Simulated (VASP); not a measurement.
# Ho2O (Amm2) in VASP: relaxation of cell and atoms with PBE

Aim: the relaxation of cell and atoms of Ho2O with PBE.

Program: VASP 6.6.1. These are calculated values, not measurements. Logs are shortened: lines on timing, memory, paths and dates and some standing lists are left out, and cuts for length are marked.

### 1 The cell of the first run

The structure is orthorhombic, space group Amm2 (No. 38). Conventional cell: a = 6.025 Å, b = 4.901 Å, c = 4.828 Å, α = 90.00°, β = 90.00°, γ = 90.00°. Ho (site symmetry m) has 4 Ho at 2.34 to 2.57 Å within 3.1 Å. O (site symmetry mm2) has 12 Ho at 3.27 to 4.39 Å and 4 O at 3.44 Å within 4.4 Å.

The cell was generated, and may not be a known phase.

### 2 Relaxation of cell and atoms, PBE

The input, INCAR:

```
PREC     = Accurate       # precision mode
ENCUT    = 600            # plane-wave cutoff, eV
EDIFF    = 1E-7           # SCF threshold, eV
ISMEAR   = 0              # smearing method
SIGMA    = 0.2            # smearing width, eV
LREAL    = F              # projectors in reciprocal space
LASPH    = T              # aspherical terms in the spheres
NELM     = 200            # most SCF steps
ALGO     = Normal         # electronic algorithm
ISIF     = 3              # what is computed and relaxed
LWAVE    = F              # write WAVECAR
LCHARG   = F              # write CHGCAR
GGA      = PE             # functional
IBRION   = 2              # ionic algorithm
NSW      = 36             # ionic steps
EDIFFG   = -0.08          # ionic threshold
GGA_COMPAT= F            
NELMIN   = 4            
LMAXMIX  = 6              # l up to which the mixer works
```

The input, KPOINTS:

```
regular mesh
0
Gamma
  3 6 6
```

The input, POSCAR:

```
Ho2O
1.0
    6.0245119400      0.0000000000      0.0000000000
    0.0000000000      2.4504817200      2.4139747200
    0.0000000000     -2.4504817200      2.4139747200
Ho O
2 1
Direct
    0.0000000000      0.2964562400      0.7729066100
    0.0000000000      0.7729066100      0.2964562400
    0.5000000000      0.6397853800      0.6397853800
```

Potentials or basis: VASP PAW PBE potentials, release 64 (Ho_3, O), 4f in core.

On the command line:

```bash
$ cat potpaw_PBE.64/Ho_3/POTCAR potpaw_PBE.64/O/POTCAR > POTCAR
$ mpirun -np 1 vasp_std > vasp.out
```

OUTCAR:

```text
PREC = Accurate
   ENCUT = 600
   EDIFF = 1E-7
   ISMEAR = 0
   LREAL = F
   LASPH = T
   NELM = 200
   ISIF = 3
   GGA = PE
   IBRION = 2
   NSW = 36
   EDIFFG = -0.08
   NELMIN = 4

 ion  position               nearest neighbor table
   1  0.000  0.296  0.773-   2 2.34   2 2.42   2 2.42   2 2.57
   2  0.000  0.773  0.296-   1 2.34   1 2.42   1 2.42   1 2.57
   3  0.500  0.640  0.640-

  LATTYP: Found a base centered orthorhombic cell.
 ALAT       =     4.8279494400
 B/A-ratio  =     1.0151231907
 C/A-ratio  =     1.2478407272

  Lattice vectors:

 A1 = (   0.0000000000,   2.4504817200,   2.4139747200)
 A2 = (   0.0000000000,  -2.4504817200,   2.4139747200)
 A3 = (   6.0245119400,   0.0000000000,   0.0000000000)

Analysis of symmetry for initial positions (statically):
=====================================================================
 Subroutine PRICEL returns:
 Original cell was already a primitive cell.

 Routine SETGRP: Setting up the symmetry group for a
 base centered orthorhombic supercell.

 Subroutine GETGRP returns: Found  4 space group operations
 (whereof  4 operations were pure point group operations)
 out of a pool of  8 trial point group operations.

The static configuration has the point symmetry C_2v.

Analysis of symmetry for dynamics (positions and initial velocities):
=====================================================================
 Subroutine PRICEL returns:
 Original cell was already a primitive cell.

 Routine SETGRP: Setting up the symmetry group for a
 base centered orthorhombic supercell.

 Subroutine GETGRP returns: Found  4 space group operations
 (whereof  4 operations were pure point group operations)
 out of a pool of  8 trial point group operations.

The dynamic configuration has the point symmetry C_2v.

 Subroutine INISYM returns: Found  4 space group operations
 (whereof  4 operations are pure point group operations),
 and found     1 'primitive' translations

----------------------------------------------------------------------------------------

                                     Primitive cell

  volume of cell :      71.2748

  direct lattice vectors                    reciprocal lattice vectors
     6.024511940  0.000000000  0.000000000     0.165988550  0.000000000  0.000000000
     0.000000000  2.450481720  2.413974720     0.000000000  0.204041514  0.207127273
     0.000000000 -2.450481720  2.413974720     0.000000000 -0.204041514  0.207127273

  length of vectors
     6.024511940  3.439787001  3.439787001     0.165988550  0.290748425  0.290748425

  position of ions in fractional coordinates (direct lattice)
     0.000000000  0.296456240  0.772906610
     0.000000000  0.772906610  0.296456240
     0.500000000  0.639785380  0.639785380

  ion indices of the primitive-cell ions
   primitive index   ion index
                 1           1
                 2           2
                 3           3

----------------------------------------------------------------------------------------

 KPOINTS: regular mesh

Automatic generation of k-mesh.
 Grid dimensions read from file:
 generate k-points for:    3    6    6

 Generating k-lattice:

  Cartesian coordinates                     Fractional coordinates (reciprocal lattice)
     0.055329517  0.000000000  0.000000000     0.333333333  0.000000000  0.000000000
     0.000000000  0.034006919  0.034521212     0.000000000  0.166666667  0.000000000
     0.000000000 -0.034006919  0.034521212     0.000000000  0.000000000  0.166666667

  Length of vectors
     0.055329517  0.048458071  0.048458071

  Shift w.r.t. Gamma in fractional coordinates (k-lattice)
     0.000000000  0.000000000  0.000000000

 Subroutine IBZKPT returns following result:
 ===========================================

 Found     26 irreducible k-points:

 Following reciprocal coordinates:
            Coordinates               Weight
  0.000000  0.000000  0.000000      1.000000
  0.333333  0.000000  0.000000      2.000000
  0.000000  0.166667 -0.000000      4.000000
  0.333333  0.166667 -0.000000      8.000000
  0.000000  0.333333 -0.000000      4.000000
  0.333333  0.333333 -0.000000      8.000000
[... 16 lines left out ...]
  0.000000 -0.333333  0.333333      2.000000
  0.333333 -0.333333  0.333333      4.000000
 [... further k-points ...]
   k-points           NKPTS =     26   k-points in BZ     NKDIM =     26   number of bands    NBANDS=     16
   number of dos      NEDOS =    301   number of ions     NIONS =      3
   total plane-waves  NPLWV =  37632
   dimension x,y,z NGX =    48 NGY =   28 NGZ =   28
   dimension x,y,z NGXF=    96 NGYF=   56 NGZF=   56
   ions per type =               2   1
   NGX,Y,Z   is equivalent  to a cutoff of  13.25, 13.53, 13.53 a.u.
   NGXF,Y,Z  is equivalent  to a cutoff of  26.49, 27.06, 27.06 a.u.
 SYSTEM =  unknown system
   PREC   = accura    normal or accurate (medium, high low for compatibility)
   ISTART =      0    job   : 0-new  1-cont  2-samecut
   ICHARG =      2    charge: 1-file 2-atom 10-const
   ISPIN  =      1    spin polarized calculation?
   LNONCOLLINEAR =      F non collinear calculations
   LSORBIT =      F    spin-orbit coupling
   LASPH  =      T    aspherical Exc in radial PAW
   ENCUT  =  600.0 eV  44.10 Ry    6.64 a.u.  12.03  6.87  6.87*2*pi/ulx,y,z
   NELM   =    200;   NELMIN=  4; NELMDL= -5     # of ELM steps
   EDIFF  = 0.1E-06   stopping-criterion for ELM
   LREAL  =      F    real-space projection
   EDIFFG = -.8E-01   stopping-criterion for IOM
   NSW    =     36    number of steps for IOM
   IBRION =      2    ionic relax: 0-MD 1-quasi-New 2-CG
   NFREE  =      1    steps in history (QN), initial steepest desc. (CG)
   ISIF   =      3    stress and relaxation
   ISYM   =      2    0-nonsym 1-usesym 2-fastsym
   POTIM  = 0.5000    time-step for ionic-motion
   TEBEG  =    0.0;   TEEND  =   0.0 temperature during run
   PSTRESS=    0.0 pullay stress
   NELECT =      24.0000    total number of electrons
   NUPDOWN=      -1.0000    fix difference up-down
   EMIN   =  10.00;   EMAX   =-10.00  energy-range for DOS
   EFERMI =   0.00;   METHOD = LEGACY
   ISMEAR =     0;   SIGMA  =   0.20  broadening in eV -4-tet -1-fermi 0-gaus
   EFERMI_NEDOS =   21; number of points for ismear=-14 and -15
   IALGO  =     38    algorithm
   IMIX   =      4    mixing-type and parameters
     AMIX     =   0.40;   BMIX     =  1.00
     AMIX_MAG =   1.60;   BMIX_MAG =  1.00
  volume/ion in A,a.u.               =      23.76       160.33
  Fermi-wavevector in a.u.,A,eV,Ry     =   1.138938  2.152280 17.649187  1.297179
  Thomas-Fermi vector in A             =   2.275641
   LORBIT       =      0    0 simple, 1 ext, 2 COOP (PROOUT), +10 PAW based schemes
   GGA     = PE    functional components
   LHFCALC =     F    Hartree Fock is set to
   AEXX    =    0.0000 exact exchange contribution
   IVDW    =     0    specifies the selected vdW correction
   LEPSILON=     F    determine dielectric tensor
   LRPA    =     F    only Hartree local field effects (RPA)
 conjugate gradient relaxation of ions
 non-spin polarized calculation
 Gauss-broadening in eV      SIGMA  =   0.20
  energy-cutoff  :      600.00
  volume of cell :       71.27
 maximum number of plane-waves:      2396
   NGX = 25   NGY = 13   NGZ = 13

--------------------------------------- Ionic step        1  -------------------------------------------

 number of electron      23.9999999 magnetization

 Free energy of the ion-electron system (eV)
  ---------------------------------------------------
  ext. energy  EPLUGINS =         0.00000000
  ---------------------------------------------------
  free energy    TOTEN  =        -5.82716764 eV

  energy without entropy =       -5.73127177  energy(sigma->0) =       -5.77921971

------------------------ aborting loop because EDIFF is reached ----------------------------------------

  FORCE on cell =-STRESS in cart. coord.  units (eV):
  Direction    XX          YY          ZZ          XY          YZ          ZX
  --------------------------------------------------------------------------------------
  -------------------------------------------------------------------------------------
  Total      -13.3404984     19.9066327     21.7144571      0.0000000      0.0000000      0.0000000
  in kB     -299.8793678    447.4786665    488.1165230      0.0000000      0.0000000      0.0000000
  external PRESSURE =     211.9052739 kB  Pullay stress =       0.0000000 kB
[... 1010 lines left out ...]
      2     -21.0444      2.00000
      3     -21.0147      2.00000
      4     -20.8923      2.00000
      5     -20.4416      2.00000
      6     -20.3187      2.00000
[... 8 lines left out ...]
     15       5.6853      0.00000
     16       6.2028      0.00000

 [... further k-points ...]

[... ionic steps 4 to 24 ...]

--------------------------------------- Ionic step       25  -------------------------------------------

 number of electron      24.0000016 magnetization

------------------------ aborting loop because EDIFF is reached ----------------------------------------

  FORCE on cell =-STRESS in cart. coord.  units (eV):
  Direction    XX          YY          ZZ          XY          YZ          ZX
  --------------------------------------------------------------------------------------
  -------------------------------------------------------------------------------------
  Total       -0.1098961     -0.3817620     -0.6347667      0.0000000      0.0000000      0.0000000
  in kB       -2.3776877     -8.2597174    -13.7336721      0.0000000      0.0000000      0.0000000
  external PRESSURE =      -8.1236924 kB  Pullay stress =       0.0000000 kB
[... 59 lines left out ...]
  energy  without entropy=      -17.4508381730  energy(sigma->0) =      -17.49152059

--------------------------------------- Ionic step       27  -------------------------------------------

 number of electron      24.0000013 magnetization

 Free energy of the ion-electron system (eV)
  ---------------------------------------------------
  ext. energy  EPLUGINS =         0.00000000
  ---------------------------------------------------
  free energy    TOTEN  =       -17.53339453 eV

  energy without entropy =      -17.45206952  energy(sigma->0) =      -17.49273203

 E-fermi :   3.0609     XC(G=0):  -9.6242

 val. band max:        3.0201313954   @ k =   0.3333  -0.1667   0.1667
 cond. band min:       3.0830447209   @ k =   0.0000   0.1667  -0.0000
 fundamental gap:      0.0629133255
 Fermi energy:         3.0608945583

 k-point     1 :       0.0000    0.0000    0.0000
  band No.  band energies     occupation
      1     -22.0821      2.00000
      2     -21.4742      2.00000
      3     -21.1498      2.00000
      4     -21.0496      2.00000
      5     -20.8609      2.00000
      6     -20.7211      2.00000
[... 477 lines left out ...]
  FREE ENERGIE OF THE ION-ELECTRON SYSTEM (eV)
  ---------------------------------------------------
  free  energy   TOTEN  =       -17.5333945307 eV

  energy  without entropy=      -17.4520695225  energy(sigma->0) =      -17.49273203

 reached required accuracy - stopping structural energy minimisation
```

It took 14 min on 1 thread of Intel Xeon Platinum 8259CL at 2.50GHz (Skylake/Cascade Lake), shared host; peak memory 0.23 GiB.

Results:

```
Free energy                           : -17.5334 eV
Relaxed volume                        : 24.44 Å³/atom
Relaxed cell                          : a = 3.145 Å, b = 4.829 Å, c = 4.829 Å, α = 88.73°, β = 90.00°, γ = 90.00°
Space group after relaxing (to 0.1 Å) : Cmmm (No. 65)
Pressure after relaxing               : 0.0 GPa
Largest force after relaxing          : 0.070 eV/Å
Band gap on the k mesh                : zero (bands 12 and 13 overlap by 0.80 eV)
```

Forces on the atoms (eV/Å):
```
Ho   0.000 -0.011  0.035
Ho   0.000  0.011  0.035
O    0.000  0.000 -0.070
```

Final structure:
```cif
data_structure
_symmetry_space_group_name_H-M 'P 1'
_symmetry_Int_Tables_number 1
_cell_length_a 3.1452
_cell_length_b 4.8286
_cell_length_c 4.8286
_cell_angle_alpha 88.727
_cell_angle_beta 90.000
_cell_angle_gamma 90.000
_cell_volume 73.31
loop_
_atom_site_label
_atom_site_type_symbol
_atom_site_fract_x
_atom_site_fract_y
_atom_site_fract_z
_atom_site_occupancy
Ho1 Ho 0.00000 0.33535 0.80065 1
Ho2 Ho 0.00000 0.80065 0.33535 1
O1 O 0.50000 0.57315 0.57315 1
```

Levels at points of the mesh, in eV from the Fermi level:
```
           k point  band 9  band 10  band 11  band 12  band 13  band 14  band 15  band 16
(0.00, 0.00, 0.00)   -5.32    -5.21    -3.74    -0.76     0.16     0.53     2.40     2.68
(0.00, 0.50, 0.00)   -5.32    -5.04    -1.55    -1.24    -0.27     0.79     2.19     2.46
(0.00, 0.50, 0.50)   -5.36    -4.92    -1.43    -1.37    -0.26     0.53     2.28     2.83
```

Caveat: a cell axis changed by over 15 % at a fixed basis, so the end point is rough; spin-orbit coupling is left out, which moves the levels of the heavy elements; the 4f electrons are frozen in the core, so they carry no moment and show no levels; the run has no spin polarisation; the relaxation stopped at a loose force limit of 0.08 eV/Å, so its end isn't a converged minimum. With open d or f shells a metallic result of PBE can be an artefact of self-interaction; +U or a hybrid may open a gap.

The gap in the log of VASP goes by the Fermi energy; the results here count the filled bands.